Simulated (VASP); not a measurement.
# IrCl2 (P-3m1) in VASP: single point with r2SCAN

Aim: the single point of IrCl2 with r2SCAN.

All numbers are computed with VASP 6.6.1; they aren't measurements. Logs are shortened: lines on timing, memory, paths and dates and some standing lists are left out, and cuts for length are marked.

## Step 1: The cell of the first run

The structure is trigonal, space group P-3m1 (No. 164). The conventional cell has a = 3.642 Å, b = 3.642 Å, c = 5.526 Å, α = 90.00°, β = 90.00°, γ = 120.00°. Within 3.2 Å of Ir (site symmetry -3m) lie 6 Cl at 2.45 Å. Within 3.3 Å of Cl (site symmetry 3m) lie 3 Ir at 2.45 Å and 3 Cl at 3.27 Å.

## Step 2: Single point, r2SCAN

POSCAR

```
IrCl2
1.0
    3.6420213044      0.0000000000      0.0000000000
   -1.8210106522      3.1540829707      0.0000000000
    0.0000000000      0.0000000000      5.5263449348
Ir Cl
1 2
Direct
    0.0000000000      0.0000000000      0.0000000000
    0.3333333333      0.6666666667      0.2266419771
    0.6666666667      0.3333333333      0.7733580229
```

INCAR.step1

```
PREC = Accurate
ENCUT = 550
ISMEAR = -1
SIGMA = 0.1
LREAL = False
LASPH = True
NELM = 120
NBANDS = 18
GGA = PE
ALGO = Normal
EDIFF = 1E-5
LWAVE = True
LCHARG = False
GGA_COMPAT = False
```

INCAR.step2

```
PREC = Accurate
ENCUT = 550
EDIFF = 1E-6
ISMEAR = -1
SIGMA = 0.1
LREAL = False
LASPH = True
NELM = 120
ALGO = Normal
ISIF = 2
LWAVE = False
LCHARG = False
METAGGA = R2SCAN
LMIXTAU = True
NBANDS = 18
ISTART = 1
GGA_COMPAT = False
```

KPOINTS

```
Automatic mesh
0
Gamma
  10 10 5
```

Potentials or basis: VASP PAW PBE potentials, release 64 (Ir, Cl).

Started as:

```console
$ cat potpaw_PBE.64/Ir/POTCAR potpaw_PBE.64/Cl/POTCAR > POTCAR
$ cp INCAR.step1 INCAR
$ mpirun -np 1 vasp_std > vasp.out
$ cp INCAR.step2 INCAR
$ mpirun -np 1 vasp_std > vasp.out
```

OUTCAR:

```text
PREC = Accurate
   ENCUT = 550
   EDIFF = 1E-6
   ISMEAR = -1
   LREAL = False
   LASPH = True
   NELM = 120
   ISIF = 2
   METAGGA = R2SCAN
   ISTART = 1

 ion  position               nearest neighbor table
   1  0.000  0.000  0.000-   2 2.45   3 2.45   2 2.45   3 2.45   3 2.45   2 2.45
   2  0.333  0.667  0.227-   1 2.45   1 2.45   1 2.45
   3  0.667  0.333  0.773-   1 2.45   1 2.45   1 2.45

  LATTYP: Found a hexagonal cell.
 ALAT       =     3.6420213044
 C/A-ratio  =     1.5173840219

  Lattice vectors:

 A1 = (   3.6420213044,   0.0000000000,   0.0000000000)
 A2 = (  -1.8210106522,   3.1540829707,   0.0000000000)
 A3 = (   0.0000000000,   0.0000000000,   5.5263449348)

Analysis of symmetry for initial positions (statically):
=====================================================================
 Subroutine PRICEL returns:
 Original cell was already a primitive cell.

 Routine SETGRP: Setting up the symmetry group for a
 hexagonal supercell.

 Subroutine GETGRP returns: Found 12 space group operations
 (whereof 12 operations were pure point group operations)
 out of a pool of 24 trial point group operations.

The static configuration has the point symmetry D_3d.

Analysis of symmetry for dynamics (positions and initial velocities):
=====================================================================
 Subroutine PRICEL returns:
 Original cell was already a primitive cell.

 Routine SETGRP: Setting up the symmetry group for a
 hexagonal supercell.

 Subroutine GETGRP returns: Found 12 space group operations
 (whereof 12 operations were pure point group operations)
 out of a pool of 24 trial point group operations.

The dynamic configuration has the point symmetry D_3d.

 Subroutine INISYM returns: Found 12 space group operations
 (whereof 12 operations are pure point group operations),
 and found     1 'primitive' translations

----------------------------------------------------------------------------------------

                                     Primitive cell

  volume of cell :      63.4824

  direct lattice vectors                    reciprocal lattice vectors
     3.642021304  0.000000000  0.000000000     0.274572804  0.158524682  0.000000000
    -1.821010652  3.154082971  0.000000000     0.000000000  0.317049364  0.000000000
     0.000000000  0.000000000  5.526344935     0.000000000  0.000000000  0.180951427

  length of vectors
     3.642021304  3.642021304  5.526344935     0.317049364  0.317049364  0.180951427

  position of ions in fractional coordinates (direct lattice)
[... 75 lines left out ...]
   ISPIN  =      1    spin polarized calculation?
   LNONCOLLINEAR =      F non collinear calculations
   LSORBIT =      F    spin-orbit coupling
   LASPH  =      T    aspherical Exc in radial PAW
   ENCUT  =  550.0 eV  40.42 Ry    6.36 a.u.   6.96  6.96 10.57*2*pi/ulx,y,z
   NELM   =    120;   NELMIN=  2; NELMDL=  0     # of ELM steps
   EDIFF  = 0.1E-05   stopping-criterion for ELM
   LREAL  =      F    real-space projection
[... 7 lines left out ...]
   TEBEG  =    0.0;   TEEND  =   0.0 temperature during run
   PSTRESS=    0.0 pullay stress
   NELECT =      23.0000    total number of electrons
   NUPDOWN=      -1.0000    fix difference up-down
   EMIN   =  10.00;   EMAX   =-10.00  energy-range for DOS
   EFERMI =   0.00;   METHOD = LEGACY
   ISMEAR =    -1;   SIGMA  =   0.10  broadening in eV -4-tet -1-fermi 0-gaus
   EFERMI_NEDOS =   21; number of points for ismear=-14 and -15
   IALGO  =     38    algorithm
   IMIX   =      4    mixing-type and parameters
     AMIX     =   0.40;   BMIX     =  1.00
     AMIX_MAG =   1.60;   BMIX_MAG =  1.00
  volume/ion in A,a.u.               =      21.16       142.80
  Fermi-wavevector in a.u.,A,eV,Ry     =   1.167077  2.205456 18.532076  1.362069
  Thomas-Fermi vector in A             =   2.303582
   LORBIT       =      0    0 simple, 1 ext, 2 COOP (PROOUT), +10 PAW based schemes
   METAGGA = R2SCAN    functional components
   LHFCALC =     F    Hartree Fock is set to
   AEXX    =    0.0000 exact exchange contribution
   IVDW    =     0    specifies the selected vdW correction
   LEPSILON=     F    determine dielectric tensor
   LRPA    =     F    only Hartree local field effects (RPA)
 non-spin polarized calculation
  energy-cutoff  :      550.00
  volume of cell :       63.48
 maximum number of plane-waves:      1882
   NGX = 13   NGY = 13   NGZ = 21

 number of electron      22.9999995 magnetization

 Free energy of the ion-electron system (eV)
  ---------------------------------------------------
  ext. energy  EPLUGINS =         0.00000000
  ---------------------------------------------------
  free energy    TOTEN  =       -64.48183590 eV

  energy without entropy =      -64.34006016  energy(sigma->0) =      -64.41094803

 E-fermi :   5.3066     XC(G=0): -10.3791

 val. band max:        5.2869012320   @ k =   0.1000   0.1000   0.2000
 cond. band min:       5.3117134793   @ k =   0.3000   0.3000   0.2000
 fundamental gap:      0.0248122473
 Fermi energy:         5.3065862935

 k-point     1 :       0.0000    0.0000    0.0000
  band No.  band energies     occupation
      1     -14.1838      2.00000
      2     -12.8757      2.00000
      3      -3.1857      2.00000
      4      -2.3694      2.00000
      5      -2.3694      2.00000
      6       0.3509      2.00000
[... 481 lines left out ...]
      5      -1.8621      2.00000
      6      -1.2511      2.00000
[... 10 lines left out ...]
     17      13.5448      0.00000
     18      14.0735      0.00000

 [... further k-points ...]

------------------------ aborting loop because EDIFF is reached ----------------------------------------

  FORCE on cell =-STRESS in cart. coord.  units (eV):
  Direction    XX          YY          ZZ          XY          YZ          ZX
  --------------------------------------------------------------------------------------
  -------------------------------------------------------------------------------------
  Total        0.2137433      0.2137433      0.1231191      0.0000000     -0.0000000      0.0000000
  in kB        5.3944790      5.3944790      3.1072934      0.0000000     -0.0000000      0.0000000
  external PRESSURE =       4.6320838 kB  Pullay stress =       0.0000000 kB

 VOLUME and BASIS-vectors are now :
 -----------------------------------------------------------------------------
  energy-cutoff  :      550.00
  volume of cell :       63.48
      direct lattice vectors                 reciprocal lattice vectors
     3.642021304  0.000000000  0.000000000     0.274572804  0.158524682  0.000000000
    -1.821010652  3.154082971  0.000000000     0.000000000  0.317049364  0.000000000
     0.000000000  0.000000000  5.526344935     0.000000000  0.000000000  0.180951427

 POSITION                                       TOTAL-FORCE (eV/Angst)
 -----------------------------------------------------------------------------------
      0.00000      0.00000      0.00000        -0.000000      0.000000      0.000000
     -0.00000      2.10272      1.25250        -0.000000      0.000000      0.062118
      1.82101      1.05136      4.27384         0.000000      0.000000     -0.062118
 -----------------------------------------------------------------------------------
    total drift:                               -0.000000      0.000000      0.000000

  FREE ENERGIE OF THE ION-ELECTRON SYSTEM (eV)
  ---------------------------------------------------
  free  energy   TOTEN  =       -64.4818358966 eV

  energy  without entropy=      -64.3400601621  energy(sigma->0) =      -64.41094803
```

Run time: 4.2 min. Hardware: 1 thread of Intel Xeon 8481C, shared host; peak memory 0.23 GiB.

What came out:

```
Free energy            : -64.4818 eV
Pressure               : 0.5 GPa
Largest force          : 0.062 eV/Å
Band gap on the k mesh : zero (an odd number of electrons rules out a gap without spin polarisation)
```

Forces on the atoms (eV/Å):
```
Ir   0.000  0.000  0.000
Cl   0.000  0.000  0.062
Cl   0.000  0.000 -0.062
```

Levels at points of the mesh, in eV from the Fermi level:
```
           k point  band 8  band 9  band 10  band 11  band 12  band 13  band 14  band 15
(0.00, 0.00, 0.00)   -4.43   -3.17    -3.17    -2.19     0.35     0.35     2.09     3.80
(0.50, 0.00, 0.00)   -6.00   -3.08    -2.39    -2.34     0.43     0.55     3.86     5.05
```

Caveat: the PAW data sets were made with another functional, which shifts forces and pressure a little; spin-orbit coupling is left out, which moves the levels of the heavy elements; an odd number of electrons without spin polarisation forces a metal; a magnetic or distorted state may lie lower.

The gap in the log of VASP goes by the Fermi energy; the results here count the filled bands.